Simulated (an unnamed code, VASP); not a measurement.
# RbCd: VASP beside the unnamed code

```xyz
4
Lattice="0.0000 4.7376 4.7376 4.7376 0.0000 4.7376 4.7376 4.7376 0.0000" Properties=species:S:1:pos:R:3 pbc="T T T"
Rb    1.1844    1.1844    1.1844
Rb   -1.1844   -1.1844   -1.1844
Cd    3.5532    3.5532    3.5532
Cd   -3.5532   -3.5532   -3.5532
```

Alike in both runs: task relaxation of cell and atoms; functional PBE; k mesh 7 × 7 × 7; occupations fermi-dirac, width 0.05 eV; no spin polarisation.

|  | VASP | unnamed code |
| --- | --- | --- |
| version | VASP 6.6.1 | unnamed code |
| potentials or method | VASP PAW PBE potentials, release 64 (Rb_sv, Cd) | PAW with the unnamed code's default frozen-core files, scalar-relativistic |
| plane-wave cutoff (eV) | 600 | 420 |
| valence electrons in the cell | 42 | 58 |

The unnamed code gave:

| Item | Value |
| --- | --- |
| relaxed volume (Å³/atom) | 42.19 |
| relaxed cell length with the largest relative difference (Å) | 6.203 |

Q: Estimate VASP's values.

A: Relaxed volume (Å³/atom): 42.30; relaxed cell length with the largest relative difference (Å): 6.208.

VASP's potentials hold 42 valence electrons a cell and the unnamed code's 58, so a difference there can come from the potentials and not from the codes.

Noted on VASP's run: the volume moved by over 15 %.

How long it took:

|  | VASP | unnamed code |
| --- | --- | --- |
| wall time | not given | 35 s |
| run on | 1 core | 1 thread |
| processor | Intel Xeon Platinum 8488C (Sapphire Rapids) | Arm Neoverse V1 |
| launch command | `mpirun -np 1 vasp_std > vasp.out` | `dft run input.yaml --threads 1 --pin off --max-ram 3072MiB --backend cpu --events-out ev --progress --plain --runs-dir out` |

Each run was timed once on a host shared with other jobs, which can slow it. The unnamed code's time covers its whole relaxation, of 6 steps. The unnamed code was a development build. These times show the scale of the cost.
